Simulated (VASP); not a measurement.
# AlCo3 (Pm-3m) in VASP: a series of runs

Runs on AlCo3. Level: r2SCAN. Tasks: relaxation of cell and atoms, single point.

All numbers are computed with VASP 6.6.1; they aren't measurements. Logs are shortened: lines on timing, memory, paths and dates and some standing lists are left out, and cuts for length are marked.

### Step 1. The cell of the first run

The structure is cubic, space group Pm-3m (No. 221). Conventional cell: a = 3.575 Å, b = 3.575 Å, c = 3.575 Å, α = 90.00°, β = 90.00°, γ = 90.00°. Al (site symmetry m-3m) has 12 Co at 2.53 Å within 3.3 Å. Within 3.3 Å of Co (site symmetry 4/mmm) lie 4 Al at 2.53 Å and 8 Co at 2.53 Å.

### Step 2. Relaxation of cell and atoms, r2SCAN

Input file POSCAR:

```
AlCo3
1.0
    3.5749480000      0.0000000000      0.0000000000
    0.0000000000      3.5749480000      0.0000000000
    0.0000000000      0.0000000000      3.5749480000
Al Co
1 3
Direct
    0.0000000000      0.0000000000      0.0000000000
    0.5000000000      0.5000000000      0.0000000000
    0.5000000000      0.0000000000      0.5000000000
    0.0000000000      0.5000000000      0.5000000000
```

Input file INCAR.step1:

```
  PREC = Accurate
  ENCUT = 600
  ISMEAR = 0
  SIGMA = 0.1
  LREAL = False
  LASPH = True
  NELM = 80
  GGA = PE
  ALGO = Normal
  EDIFF = 1E-4
  LWAVE = True
  LCHARG = False
```

Input file INCAR.step2:

```
  PREC = Accurate
  ENCUT = 600
  EDIFF = 1E-6
  ISMEAR = 0
  SIGMA = 0.1
  LREAL = False
  LASPH = True
  NELM = 80
  ALGO = Normal
  ISIF = 3
  LWAVE = False
  LCHARG = False
  METAGGA = R2SCAN
  LMIXTAU = True
  IBRION = 2
  NSW = 80
  EDIFFG = -0.01
  ISTART = 1
```

Input file KPOINTS:

```
Automatic mesh
0
Gamma
  12 12 12
```

Potentials or basis: VASP PAW PBE potentials, release 64 (Al, Co).

Command:

```sh
cat potpaw_PBE.64/Al/POTCAR potpaw_PBE.64/Co/POTCAR > POTCAR
cp INCAR.step1 INCAR
mpirun -np 1 vasp_std > vasp.out
cp INCAR.step2 INCAR
mpirun -np 1 vasp_std > vasp.out
```

OUTCAR:

```text
PREC = Accurate
   ENCUT = 600
   EDIFF = 1E-6
   ISMEAR = 0
   LREAL = False
   LASPH = True
   NELM = 80
   ISIF = 3
   METAGGA = R2SCAN
   IBRION = 2
   NSW = 80
   EDIFFG = -0.01
   ISTART = 1

 ion  position               nearest neighbor table
   1  0.000  0.000  0.000-   2 2.53   3 2.53   4 2.53   3 2.53   4 2.53   2 2.53   4 2.53   4 2.53
                             2 2.53   3 2.53   3 2.53   2 2.53
   2  0.500  0.500  0.000-   1 2.53   3 2.53   4 2.53   3 2.53   4 2.53   1 2.53   3 2.53   3 2.53
                             1 2.53   4 2.53   4 2.53   1 2.53
   3  0.500  0.000  0.500-   1 2.53   2 2.53   4 2.53   1 2.53   2 2.53   2 2.53   4 2.53   2 2.53
                             1 2.53   4 2.53   1 2.53   4 2.53
   4  0.000  0.500  0.500-   1 2.53   2 2.53   3 2.53   1 2.53   2 2.53   1 2.53   3 2.53   1 2.53
                             2 2.53   3 2.53   2 2.53   3 2.53

  LATTYP: Found a simple cubic cell.
 ALAT       =     3.5749480000

  Lattice vectors:

 A1 = (   3.5749480000,   0.0000000000,   0.0000000000)
 A2 = (   0.0000000000,   3.5749480000,   0.0000000000)
 A3 = (   0.0000000000,   0.0000000000,   3.5749480000)

Analysis of symmetry for initial positions (statically):
=====================================================================
 Subroutine PRICEL returns:
 Original cell was already a primitive cell.

 Routine SETGRP: Setting up the symmetry group for a
 simple cubic supercell.

 Subroutine GETGRP returns: Found 48 space group operations
 (whereof 48 operations were pure point group operations)
 out of a pool of 48 trial point group operations.

The static configuration has the point symmetry O_h .

Analysis of symmetry for dynamics (positions and initial velocities):
=====================================================================
 Subroutine PRICEL returns:
 Original cell was already a primitive cell.

 Routine SETGRP: Setting up the symmetry group for a
 simple cubic supercell.

 Subroutine GETGRP returns: Found 48 space group operations
 (whereof 48 operations were pure point group operations)
 out of a pool of 48 trial point group operations.

The dynamic configuration has the point symmetry O_h .

 Subroutine INISYM returns: Found 48 space group operations
 (whereof 48 operations are pure point group operations),
 and found     1 'primitive' translations

----------------------------------------------------------------------------------------

                                     Primitive cell

  volume of cell :      45.6887

  direct lattice vectors                    reciprocal lattice vectors
     3.574948000  0.000000000  0.000000000     0.279724348  0.000000000  0.000000000
     0.000000000  3.574948000  0.000000000     0.000000000  0.279724348  0.000000000
     0.000000000  0.000000000  3.574948000     0.000000000  0.000000000  0.279724348

  length of vectors
     3.574948000  3.574948000  3.574948000     0.279724348  0.279724348  0.279724348

  position of ions in fractional coordinates (direct lattice)
     0.000000000  0.000000000  0.000000000
     0.500000000  0.500000000  0.000000000
     0.500000000  0.000000000  0.500000000
     0.000000000  0.500000000  0.500000000

  ion indices of the primitive-cell ions
   primitive index   ion index
                 1           1
                 2           2
                 3           3
                 4           4

----------------------------------------------------------------------------------------

 KPOINTS: Automatic mesh

Automatic generation of k-mesh.
 Grid dimensions read from file:
 generate k-points for:   12   12   12

 Generating k-lattice:

  Cartesian coordinates                     Fractional coordinates (reciprocal lattice)
     0.023310362  0.000000000  0.000000000     0.083333333  0.000000000  0.000000000
     0.000000000  0.023310362  0.000000000     0.000000000  0.083333333  0.000000000
     0.000000000  0.000000000  0.023310362     0.000000000  0.000000000  0.083333333

  Length of vectors
     0.023310362  0.023310362  0.023310362

  Shift w.r.t. Gamma in fractional coordinates (k-lattice)
     0.000000000  0.000000000  0.000000000

 Subroutine IBZKPT returns following result:
 ===========================================

 Found     84 irreducible k-points:

 Following reciprocal coordinates:
            Coordinates               Weight
  0.000000  0.000000  0.000000      1.000000
  0.083333  0.000000  0.000000      6.000000
  0.166667  0.000000  0.000000      6.000000
  0.250000  0.000000  0.000000      6.000000
  0.333333  0.000000  0.000000      6.000000
  0.416667  0.000000  0.000000      6.000000
[... 16 lines left out ...]
  0.333333  0.333333  0.000000     12.000000
  0.416667  0.333333  0.000000     24.000000
 [... further k-points ...]
   k-points           NKPTS =     84   k-points in BZ     NKDIM =     84   number of bands    NBANDS=     19
   number of dos      NEDOS =    301   number of ions     NIONS =      4
   total plane-waves  NPLWV =  27000
   dimension x,y,z NGX =    30 NGY =   30 NGZ =   30
   dimension x,y,z NGXF=    60 NGYF=   60 NGZF=   60
   ions per type =               1   3
   NGX,Y,Z   is equivalent  to a cutoff of  13.95, 13.95, 13.95 a.u.
   NGXF,Y,Z  is equivalent  to a cutoff of  27.90, 27.90, 27.90 a.u.
 SYSTEM =  unknown system
   PREC   = accura    normal or accurate (medium, high low for compatibility)
   ISTART =      1    job   : 0-new  1-cont  2-samecut
   ICHARG =      0    charge: 1-file 2-atom 10-const
   ISPIN  =      1    spin polarized calculation?
   LNONCOLLINEAR =      F non collinear calculations
   LSORBIT =      F    spin-orbit coupling
   LASPH  =      T    aspherical Exc in radial PAW
   ENCUT  =  600.0 eV  44.10 Ry    6.64 a.u.   7.14  7.14  7.14*2*pi/ulx,y,z
   NELM   =     80;   NELMIN=  2; NELMDL=  0     # of ELM steps
   EDIFF  = 0.1E-05   stopping-criterion for ELM
   LREAL  =      F    real-space projection
   EDIFFG = -.1E-01   stopping-criterion for IOM
   NSW    =     80    number of steps for IOM
   IBRION =      2    ionic relax: 0-MD 1-quasi-New 2-CG
   NFREE  =      1    steps in history (QN), initial steepest desc. (CG)
   ISIF   =      3    stress and relaxation
   ISYM   =      2    0-nonsym 1-usesym 2-fastsym
   POTIM  = 0.5000    time-step for ionic-motion
   TEBEG  =    0.0;   TEEND  =   0.0 temperature during run
   PSTRESS=    0.0 pullay stress
   NELECT =      30.0000    total number of electrons
   NUPDOWN=      -1.0000    fix difference up-down
   EMIN   =  10.00;   EMAX   =-10.00  energy-range for DOS
   EFERMI =   0.00;   METHOD = LEGACY
   ISMEAR =     0;   SIGMA  =   0.10  broadening in eV -4-tet -1-fermi 0-gaus
   EFERMI_NEDOS =   21; number of points for ismear=-14 and -15
   IALGO  =     38    algorithm
   IMIX   =      4    mixing-type and parameters
     AMIX     =   0.40;   BMIX     =  1.00
     AMIX_MAG =   1.60;   BMIX_MAG =  1.00
  volume/ion in A,a.u.               =      11.42        77.08
  Fermi-wavevector in a.u.,A,eV,Ry     =   1.422915  2.688919 27.547527  2.024686
  Thomas-Fermi vector in A             =   2.543568
   LORBIT       =      0    0 simple, 1 ext, 2 COOP (PROOUT), +10 PAW based schemes
   METAGGA = R2SCAN    functional components
   LHFCALC =     F    Hartree Fock is set to
   AEXX    =    0.0000 exact exchange contribution
   IVDW    =     0    specifies the selected vdW correction
   LEPSILON=     F    determine dielectric tensor
   LRPA    =     F    only Hartree local field effects (RPA)
 conjugate gradient relaxation of ions
 non-spin polarized calculation
 Gauss-broadening in eV      SIGMA  =   0.10
  energy-cutoff  :      600.00
  volume of cell :       45.69
 maximum number of plane-waves:      1568
 NGX is ok and might be reduce to    30
   NGX = 15   NGY = 15   NGZ = 15

--------------------------------------- Ionic step        1  -------------------------------------------

 number of electron      29.9999990 magnetization

 Free energy of the ion-electron system (eV)
  ---------------------------------------------------
  ext. energy  EPLUGINS =         0.00000000
  ---------------------------------------------------
  free energy    TOTEN  =       -46.06560102 eV

  energy without entropy =      -46.03125099  energy(sigma->0) =      -46.04842601

 E-fermi :   9.5926     XC(G=0): -13.8034

 val. band max:        9.5864977529   @ k =   0.0833   0.0000   0.0000
 cond. band min:       9.5962707416   @ k =   0.4167   0.1667   0.1667
 fundamental gap:      0.0097729887
 Fermi energy:         9.5926162867

 k-point     1 :       0.0000    0.0000    0.0000
  band No.  band energies     occupation
      1      -0.5677      2.00000
      2       5.2383      2.00000
      3       6.1603      2.00000
      4       6.1603      2.00000
      5       6.6437      2.00000
      6       6.6437      2.00000
[... 11 lines left out ...]
     18      10.6955      0.00000
     19      10.6955      0.00000
[... 604 lines left out ...]
 POSITION                                       TOTAL-FORCE (eV/Angst)
 -----------------------------------------------------------------------------------
      0.00000      0.00000      0.00000        -0.000000     -0.000000      0.000000
      1.74860      1.74860     -0.00000        -0.000000      0.000000      0.000000
      1.74860      0.00000      1.74860        -0.000000      0.000000      0.000000
      0.00000      1.74860      1.74860         0.000000      0.000000      0.000000
 -----------------------------------------------------------------------------------
    total drift:                                0.000000      0.000000     -0.000000

  FREE ENERGIE OF THE ION-ELECTRON SYSTEM (eV)
  ---------------------------------------------------
  free  energy   TOTEN  =       -46.1951436944 eV

  energy  without entropy=      -46.1635560866  energy(sigma->0) =      -46.17934989

--------------------------------------- Ionic step        4  -------------------------------------------

 number of electron      29.9999998 magnetization

 Free energy of the ion-electron system (eV)
  ---------------------------------------------------
  ext. energy  EPLUGINS =         0.00000000
  ---------------------------------------------------
  free energy    TOTEN  =       -46.19516650 eV

  energy without entropy =      -46.16363387  energy(sigma->0) =      -46.17940019

 E-fermi :  10.5293     XC(G=0): -14.2146

 val. band max:       10.5220656924   @ k =   0.3333   0.1667   0.0000
 cond. band min:      10.5309336217   @ k =   0.2500   0.2500   0.0000
 fundamental gap:      0.0088679294
 Fermi energy:        10.5292719887

 k-point     1 :       0.0000    0.0000    0.0000
  band No.  band energies     occupation
      1      -0.0736      2.00000
      2       5.7648      2.00000
      3       6.7475      2.00000
      4       6.7475      2.00000
      5       7.2649      2.00000
      6       7.2649      2.00000
[... 11 lines left out ...]
     18      11.6915      0.00000
     19      11.6915      0.00000
[... 528 lines left out ...]
 POSITION                                       TOTAL-FORCE (eV/Angst)
 -----------------------------------------------------------------------------------
      0.00000      0.00000      0.00000        -0.000000     -0.000000      0.000000
      1.74783      1.74783     -0.00000        -0.000000     -0.000000      0.000000
      1.74783      0.00000      1.74783        -0.000000      0.000000      0.000000
      0.00000      1.74783      1.74783         0.000000      0.000000      0.000000
 -----------------------------------------------------------------------------------
    total drift:                                0.000000      0.000000     -0.000000

  FREE ENERGIE OF THE ION-ELECTRON SYSTEM (eV)
  ---------------------------------------------------
  free  energy   TOTEN  =       -46.1951665028 eV

  energy  without entropy=      -46.1636338709  energy(sigma->0) =      -46.17940019

 reached required accuracy - stopping structural energy minimisation
```

Wall time 7.3 min (1 thread of Intel Xeon 6975P-C (Granite Rapids), shared host); peak memory 0.25 GiB.

Results:

* Free energy: -46.1952 eV
* Relaxed volume: 10.68 Å³/atom
* Relaxed cell: a = 3.496 Å, b = 3.496 Å, c = 3.496 Å, α = 90.00°, β = 90.00°, γ = 90.00°
* Space group after relaxing (to 0.1 Å): Pm-3m (No. 221)
* Energy gained by relaxing: 32.4 meV/atom
* Ionic steps: 4
* Pressure after relaxing: 0.1 GPa
* Band gap on the k mesh: zero (bands 15 and 16 overlap by 1.21 eV)

Step by step:
```csv
step,energy change (eV),largest force (eV/Å),pressure (GPa),volume (Å³)
1,0.0000,0.0000,-13.21,45.69
2,0.0422,0.0000,19.69,39.74
3,-0.1295,0.0000,-0.26,42.77
4,-0.1296,0.0000,0.11,42.72
```

Final structure:
```yaml
crystal:
  lattice:
    - [3.49565, 0.00000, 0.00000]
    - [0.00000, 3.49565, 0.00000]
    - [0.00000, 0.00000, 3.49565]
  atoms:
    - { symbol: Al, position: [0.00000, 0.00000, 0.00000] }
    - { symbol: Co, position: [0.50000, 0.50000, 0.00000] }
    - { symbol: Co, position: [0.50000, 0.00000, 0.50000] }
    - { symbol: Co, position: [0.00000, 0.50000, 0.50000] }
```

Caveat: the PAW data sets were made with another functional, which shifts forces and pressure a little; the run has no spin polarisation. Spin polarisation is off, so any magnetic state and its effect on volume and gap are missing.

### Step 3. Single point, r2SCAN, collinear spin, ferromagnetic start

POSCAR is that of step 2.

Input file INCAR.step1:

```
  PREC = Accurate
  ENCUT = 520
  ISMEAR = 0
  SIGMA = 0.1
  LREAL = F
  LASPH = T
  NELM = 150
  ISPIN = 2
  MAGMOM = 0 1.81 1.81 1.81
  LMAXMIX = 4
  NBANDS = 27
  GGA = PE
  ALGO = Normal
  EDIFF = 1E-4
  LWAVE = T
  LCHARG = F
```

Input file INCAR.step2:

```
  PREC = Accurate
  ENCUT = 520
  EDIFF = 1E-7
  ISMEAR = 0
  SIGMA = 0.1
  LREAL = F
  LASPH = T
  NELM = 150
  ALGO = Normal
  ISIF = 2
  LWAVE = F
  LCHARG = F
  ISPIN = 2
  MAGMOM = 0 1.81 1.81 1.81
  LORBIT = 11
  LMAXMIX = 4
  METAGGA = R2SCAN
  LMIXTAU = T
  NBANDS = 27
  ISTART = 1
```

Input file KPOINTS:

```
regular mesh
0
Gamma
  12 12 12
```

Potentials or basis: VASP PAW PBE potentials, release 64 (Al, Co).

Command:

```sh
cat potpaw_PBE.64/Al/POTCAR potpaw_PBE.64/Co/POTCAR > POTCAR
cp INCAR.step1 INCAR
mpirun -np 1 vasp_std > vasp.out
cp INCAR.step2 INCAR
mpirun -np 1 vasp_std > vasp.out
```

Wall time 5.6 min (1 thread of Intel Xeon 6975P-C (Granite Rapids), shared host); peak memory 0.29 GiB.

Results (log left out):

```yaml
Free_energy: -47.1539 eV
Pressure: 1.3 GPa
Net_moment: 4.50 μB per cell
Site_moments: Al -0.04; Co +1.57 μB
Valence_electrons_inside_the_program's_atomic_spheres: Al 0.84; Co 8.32
```

Levels at points of the mesh, in eV from the Fermi level:
Spin up:
```csv
k point,band 15,band 16,band 17,band 18,band 19,band 20
"(0.00, 0.00, 0.00)",-0.91,-0.91,0.32,0.32,0.32,6.23
"(0.50, 0.00, 0.00)",-2.11,-2.11,-0.91,5.22,5.22,5.23
"(0.50, 0.50, 0.00)",-1.91,-1.77,-1.24,-0.06,-0.06,7.93
"(0.50, 0.50, 0.50)",-1.88,-1.31,-1.31,-1.31,-0.89,3.19
```
Spin down:
```tsv
k point	band 11	band 12	band 13	band 14	band 15	band 16
(0.00, 0.00, 0.00)	0.31	0.31	0.31	0.53	0.53	0.53
(0.50, 0.00, 0.00)	-0.89	-0.89	-0.19	0.49	0.53	0.77
(0.50, 0.50, 0.00)	-0.58	-0.57	-0.43	0.19	0.34	0.45
(0.50, 0.50, 0.50)	-1.08	-0.72	-0.72	0.42	0.42	0.42
```

Caveat: the PAW data sets were made with another functional, which shifts forces and pressure a little.

(Continued in part 2 of 2.)
